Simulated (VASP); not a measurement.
# Yb (Fm-3m) in VASP: single point with PBE

Aim: the single point of Yb with PBE.

All numbers are computed with VASP 6.6.1; they aren't measurements. Logs are shortened: lines on timing, memory, paths and dates and some standing lists are left out, and cuts for length are marked.

## 1. The cell of the first run

It takes space group Fm-3m (No. 225, cubic). Conventional cell: a = 5.230 Å, b = 5.230 Å, c = 5.230 Å, α = 90.00°, β = 90.00°, γ = 90.00°. Yb (site symmetry m-3m) has 12 Yb at 3.70 Å within 4.9 Å.

## 2. Single point, PBE, non-collinear spin, zero start, spin-orbit coupling (35.77 Å³/atom)

The input, INCAR:

```
ALGO = Normal
EDIFF = 1E-7
ENCUT = 520
GGA = PE
GGA_COMPAT = F
ISIF = 2
ISMEAR = 0
LASPH = T
LCHARG = F
LMAXMIX = 6
LORBIT = 11
LORBMOM = T
LREAL = F
LSORBIT = T
LWAVE = F
MAGMOM = 0 0 0
NBANDS = 35
NELM = 150
PREC = Accurate
SIGMA = 0.05
```

The input, KPOINTS:

```
k-points
0
Gamma
  14 14 14
```

The input, POSCAR:

```
Yb
1.0
    0.0000000000      2.6151069421      2.6151069421
    2.6151069421      0.0000000000      2.6151069421
    2.6151069421      2.6151069421      0.0000000000
Yb
1
Direct
    0.0000000000      0.0000000000      0.0000000000
```

Potentials or basis: VASP PAW PBE potentials, release 64 (Yb).

Command:

```sh
$ cat potpaw_PBE.64/Yb/POTCAR > POTCAR
$ mpirun -np 1 vasp_ncl > vasp.out
```

OUTCAR:

```text
EDIFF = 1E-7
   ENCUT = 520
   GGA = PE
   ISIF = 2
   ISMEAR = 0
   LASPH = T
   LORBIT = 11
   LREAL = F
   LSORBIT = T
   NELM = 150
   PREC = Accurate

 ion  position               nearest neighbor table
   1  0.000  0.000  0.000-

  LATTYP: Found a face centered cubic cell.
 ALAT       =     5.2302138842

  Lattice vectors:

 A1 = (   0.0000000000,   2.6151069421,   2.6151069421)
 A2 = (   2.6151069421,   0.0000000000,   2.6151069421)
 A3 = (   2.6151069421,   2.6151069421,   0.0000000000)

Analysis of symmetry for initial positions (statically):
=====================================================================
 Subroutine PRICEL returns:
 Original cell was already a primitive cell.

 Routine SETGRP: Setting up the symmetry group for a
 face centered cubic supercell.

 Subroutine GETGRP returns: Found 48 space group operations
 (whereof 48 operations were pure point group operations)
 out of a pool of 48 trial point group operations.

The static configuration has the point symmetry O_h .

Analysis of symmetry for dynamics (positions and initial velocities):
=====================================================================
 Subroutine PRICEL returns:
 Original cell was already a primitive cell.

 Routine SETGRP: Setting up the symmetry group for a
 face centered cubic supercell.

 Subroutine GETGRP returns: Found 48 space group operations
 (whereof 48 operations were pure point group operations)
 out of a pool of 48 trial point group operations.

The dynamic configuration has the point symmetry O_h .

Analysis of structural, dynamic, and magnetic symmetry:
=====================================================================
 Subroutine PRICEL returns:
 Original cell was already a primitive cell.

 Routine SETGRP: Setting up the symmetry group for a
 face centered cubic supercell.

 Subroutine GETGRP returns: Found 48 space group operations
 (whereof 48 operations were pure point group operations)
 out of a pool of 48 trial point group operations.

The overall configuration has the point symmetry O_h .

 Subroutine INISYM returns: Found 48 space group operations
 (whereof 48 operations are pure point group operations),
 and found     1 'primitive' translations

----------------------------------------------------------------------------------------

                                     Primitive cell

  volume of cell :      35.7683

  direct lattice vectors                    reciprocal lattice vectors
     0.000000000  2.615106942  2.615106942    -0.191196770  0.191196770  0.191196770
     2.615106942  0.000000000  2.615106942     0.191196770 -0.191196770  0.191196770
     2.615106942  2.615106942  0.000000000     0.191196770  0.191196770 -0.191196770

  length of vectors
     3.698319705  3.698319705  3.698319705     0.331162520  0.331162520  0.331162520

  position of ions in fractional coordinates (direct lattice)
     0.000000000  0.000000000  0.000000000

  ion indices of the primitive-cell ions
   primitive index   ion index
                 1           1

----------------------------------------------------------------------------------------

 KPOINTS: k-points

Automatic generation of k-mesh.
 Grid dimensions read from file:
 generate k-points for:   14   14   14

 Generating k-lattice:

  Cartesian coordinates                     Fractional coordinates (reciprocal lattice)
    -0.013656912  0.013656912  0.013656912     0.071428571  0.000000000  0.000000000
     0.013656912 -0.013656912  0.013656912     0.000000000  0.071428571  0.000000000
     0.013656912  0.013656912 -0.013656912     0.000000000  0.000000000  0.071428571

  Length of vectors
     0.023654466  0.023654466  0.023654466

  Shift w.r.t. Gamma in fractional coordinates (k-lattice)
     0.000000000  0.000000000  0.000000000

 Subroutine IBZKPT returns following result:
 ===========================================

 Found    104 irreducible k-points:

 Following reciprocal coordinates:
            Coordinates               Weight
  0.000000  0.000000  0.000000      1.000000
  0.071429  0.000000  0.000000      8.000000
  0.142857  0.000000  0.000000      8.000000
  0.214286  0.000000  0.000000      8.000000
  0.285714  0.000000  0.000000      8.000000
  0.357143  0.000000  0.000000      8.000000
[... 16 lines left out ...]
  0.214286  0.142857  0.000000     24.000000
  0.285714  0.142857  0.000000     24.000000
 [... further k-points ...]
   k-points           NKPTS =    104   k-points in BZ     NKDIM =    104   number of bands    NBANDS=     35
   number of dos      NEDOS =    301   number of ions     NIONS =      1
   total plane-waves  NPLWV =  21952
   dimension x,y,z NGX =    28 NGY =   28 NGZ =   28
   dimension x,y,z NGXF=    56 NGYF=   56 NGZF=   56
   ions per type =               1
   NGX,Y,Z   is equivalent  to a cutoff of  12.59, 12.59, 12.59 a.u.
   NGXF,Y,Z  is equivalent  to a cutoff of  25.17, 25.17, 25.17 a.u.
 SYSTEM =  unknown system
   PREC   = accura    normal or accurate (medium, high low for compatibility)
   ISTART =      0    job   : 0-new  1-cont  2-samecut
   ICHARG =      2    charge: 1-file 2-atom 10-const
   ISPIN  =      1    spin polarized calculation?
   LNONCOLLINEAR =      T non collinear calculations
   LSORBIT =      T    spin-orbit coupling
   LASPH  =      T    aspherical Exc in radial PAW
   ENCUT  =  520.0 eV  38.22 Ry    6.18 a.u.   6.88  6.88  6.88*2*pi/ulx,y,z
   NELM   =    150;   NELMIN=  2; NELMDL= -5     # of ELM steps
   EDIFF  = 0.1E-06   stopping-criterion for ELM
   LREAL  =      F    real-space projection
   EDIFFG = 0.1E-05   stopping-criterion for IOM
   NSW    =      0    number of steps for IOM
   IBRION =     -1    ionic relax: 0-MD 1-quasi-New 2-CG
   NFREE  =      0    steps in history (QN), initial steepest desc. (CG)
   ISIF   =      2    stress and relaxation
   ISYM   =      2    0-nonsym 1-usesym 2-fastsym
   POTIM  = 0.5000    time-step for ionic-motion
   TEBEG  =    0.0;   TEEND  =   0.0 temperature during run
   PSTRESS=    0.0 pullay stress
   NELECT =      24.0000    total number of electrons
   NUPDOWN=      -1.0000    fix difference up-down
   EMIN   =  10.00;   EMAX   =-10.00  energy-range for DOS
   EFERMI =   0.00;   METHOD = LEGACY
   ISMEAR =     0;   SIGMA  =   0.05  broadening in eV -4-tet -1-fermi 0-gaus
   EFERMI_NEDOS =   21; number of points for ismear=-14 and -15
   IALGO  =     38    algorithm
   IMIX   =      4    mixing-type and parameters
     AMIX     =   0.40;   BMIX     =  1.00
     AMIX_MAG =   1.60;   BMIX_MAG =  1.00
  volume/ion in A,a.u.               =      35.77       241.38
  Fermi-wavevector in a.u.,A,eV,Ry     =   1.433219  2.708391 27.947942  2.054116
  Thomas-Fermi vector in A             =   2.552761
   LORBIT       =     11    0 simple, 1 ext, 2 COOP (PROOUT), +10 PAW based schemes
   GGA     = PE    functional components
   LHFCALC =     F    Hartree Fock is set to
   AEXX    =    0.0000 exact exchange contribution
   IVDW    =     0    specifies the selected vdW correction
   LEPSILON=     F    determine dielectric tensor
   LRPA    =     F    only Hartree local field effects (RPA)
 Gauss-broadening in eV      SIGMA  =   0.05
  energy-cutoff  :      520.00
  volume of cell :       35.77
 maximum number of plane-waves:      1964
   NGX = 13   NGY = 13   NGZ = 13

 number of electron      24.0000010 magnetization      -0.0000000     -0.0000000     -0.0000000

 number of electron      24.0000013 magnetization       0.0000000     -0.0000000     -0.0000000

 number of electron      24.0000013 magnetization       0.0000000      0.0000000      0.0000000

 number of electron      24.0000013 magnetization      -0.0000000      0.0000000      0.0000000

 Free energy of the ion-electron system (eV)
  ---------------------------------------------------
  ext. energy  EPLUGINS =         0.00000000
  ---------------------------------------------------
  free energy    TOTEN  =        -4.48707090 eV

  energy without entropy =       -4.48617824  energy(sigma->0) =       -4.48662457

 E-fermi :   1.6298     XC(G=0):  -9.4843

 val. band max:        1.6059139658   @ k =  -0.2857   0.4286   0.2143
 cond. band min:       1.6371197815   @ k =   0.5000   0.5000   0.0000
 fundamental gap:      0.0312058157
 Fermi energy:         1.6297576905

 k-point     1 :       0.0000    0.0000    0.0000
  band No.  band energies     occupation
      1     -50.3626      1.00000
      2     -50.3626      1.00000
      3     -26.4621      1.00000
      4     -26.4621      1.00000
      5     -20.7134      1.00000
      6     -20.7134      1.00000
[... 27 lines left out ...]
     34       6.5146      0.00000
     35      11.1165      0.00000

 k-point     2 :       0.0714    0.0000    0.0000
  band No.  band energies     occupation
      1     -50.3618      1.00000
      2     -50.3618      1.00000
      3     -26.4665      1.00000
      4     -26.4665      1.00000
      5     -20.7291      1.00000
      6     -20.7291      1.00000
[... 27 lines left out ...]
     34       6.4496      0.00000
     35      11.4063      0.00000

 k-point     3 :       0.1429    0.0000    0.0000
  band No.  band energies     occupation
      1     -50.3595      1.00000
      2     -50.3595      1.00000
      3     -26.4791      1.00000
      4     -26.4791      1.00000
      5     -20.7725      1.00000
      6     -20.7725      1.00000
[... 27 lines left out ...]
     34       6.3417      0.00000
     35      11.8621      0.00000
[... 723 lines left out ...]
 k-point    23 :       0.2143    0.1429    0.0000
  band No.  band energies     occupation
      1     -50.3560      1.00000
      2     -50.3560      1.00000
      3     -26.4981      1.00000
      4     -26.4981      1.00000
      5     -20.8191      1.00000
      6     -20.8191      1.00000
[... 27 lines left out ...]
     34       6.8847      0.00000
     35      12.4522      0.00000

 k-point    24 :       0.2857    0.1429    0.0000
  band No.  band energies     occupation
      1     -50.3527      1.00000
      2     -50.3527      1.00000
      3     -26.5156      1.00000
      4     -26.5156      1.00000
      5     -20.8749      1.00000
      6     -20.8749      1.00000
[... 27 lines left out ...]
     34       7.1352      0.00000
     35      11.5122      0.00000

 [... further k-points ...]
[... 5 lines left out ...]
  --------------------------------------------------------------------------------------
  -------------------------------------------------------------------------------------
  Total       -0.1160766     -0.1160766     -0.1160766      0.0000000      0.0000000     -0.0000000
  in kB       -5.1994447     -5.1994447     -5.1994447      0.0000000      0.0000000     -0.0000000
  external PRESSURE =      -5.1994447 kB  Pullay stress =       0.0000000 kB

 VOLUME and BASIS-vectors are now :
 -----------------------------------------------------------------------------
  energy-cutoff  :      520.00
  volume of cell :       35.77
      direct lattice vectors                 reciprocal lattice vectors
     0.000000000  2.615106942  2.615106942    -0.191196770  0.191196770  0.191196770
     2.615106942  0.000000000  2.615106942     0.191196770 -0.191196770  0.191196770
     2.615106942  2.615106942  0.000000000     0.191196770  0.191196770 -0.191196770

 POSITION                                       TOTAL-FORCE (eV/Angst)
 -----------------------------------------------------------------------------------
      0.00000      0.00000      0.00000         0.000000      0.000000      0.000000
 -----------------------------------------------------------------------------------
    total drift:                               -0.000000     -0.000000     -0.000000

  FREE ENERGIE OF THE ION-ELECTRON SYSTEM (eV)
  ---------------------------------------------------
  free  energy   TOTEN  =        -4.4870708979 eV

  energy  without entropy=       -4.4861782356  energy(sigma->0) =       -4.48662457

 orbital moment (x)

 # of ion     p       d       f       tot
 ------------------------------------------------
  1         0.000  -0.000   0.000   0.000
 ------------------------------------------------
            0.000  -0.000   0.000   0.000

 orbital moment (y)

 # of ion     p       d       f       tot
 ------------------------------------------------
  1         0.000   0.000  -0.000  -0.000
 ------------------------------------------------
            0.000   0.000  -0.000  -0.000

 orbital moment (z)

 # of ion     p       d       f       tot
 ------------------------------------------------
  1         0.000   0.000   0.000   0.000
 ------------------------------------------------
            0.000   0.000   0.000   0.000

 Spin-Orbit-Coupling matrix elements

 Ion:    1  E_soc:     -1.7966944
 l=   1
     0.0000000    -0.2585555    -0.2585555
    -0.2585555     0.0000000    -0.2585555
    -0.2585555    -0.2585555     0.0000000
 l=   2
     0.0000000    -0.0000970     0.0000000    -0.0000970    -0.0007529
    -0.0000970     0.0000000    -0.0005647    -0.0000970    -0.0001882
     0.0000000    -0.0005647     0.0000000    -0.0005647     0.0000000
    -0.0000970    -0.0000970    -0.0005647     0.0000000    -0.0001882
    -0.0007529    -0.0001882     0.0000000    -0.0001882     0.0000000
 l=   3
     0.0000000    -0.0054181     0.0000000     0.0000000     0.0000000    -0.0041179    -0.0238016
    -0.0054181     0.0000000    -0.0090301     0.0000000    -0.0090301    -0.0144481    -0.0054181
     0.0000000    -0.0090301     0.0000000    -0.0174458    -0.0017938    -0.0040318     0.0000000
     0.0000000     0.0000000    -0.0174458     0.0000000    -0.0174458     0.0000000     0.0000000
     0.0000000    -0.0090301    -0.0017938    -0.0174458     0.0000000    -0.0040318     0.0000000
    -0.0041179    -0.0144481    -0.0040318     0.0000000    -0.0040318     0.0000000    -0.0041179
    -0.0238016    -0.0054181     0.0000000     0.0000000     0.0000000    -0.0041179     0.0000000

 total charge

# of ion       s       p       d       f       tot
--------------------------------------------------
    1        2.225   6.119   0.285  13.569  22.198

 magnetization (x)

# of ion       s       p       d       f       tot
--------------------------------------------------
    1        0.000   0.000  -0.000   0.000  -0.000

 magnetization (y)

# of ion       s       p       d       f       tot
--------------------------------------------------
    1        0.000   0.000  -0.000  -0.000  -0.000

 magnetization (z)

# of ion       s       p       d       f       tot
--------------------------------------------------
    1       -0.000   0.000   0.000   0.000  -0.000
```

Run time: 20 min. Hardware: 1 thread of Intel Xeon (Emerald Rapids), shared host; peak memory 0.39 GiB.

Results:

```yaml
Free_energy: -4.4871 eV
Pressure: -0.5 GPa
Net_moment: 0.00 μB per cell
Valence_electrons_inside_the_program's_atomic_spheres: Yb 22.20
```

Moments on the atoms (μB; x, y, z):
```
Yb  0.00 0.00 0.00
```
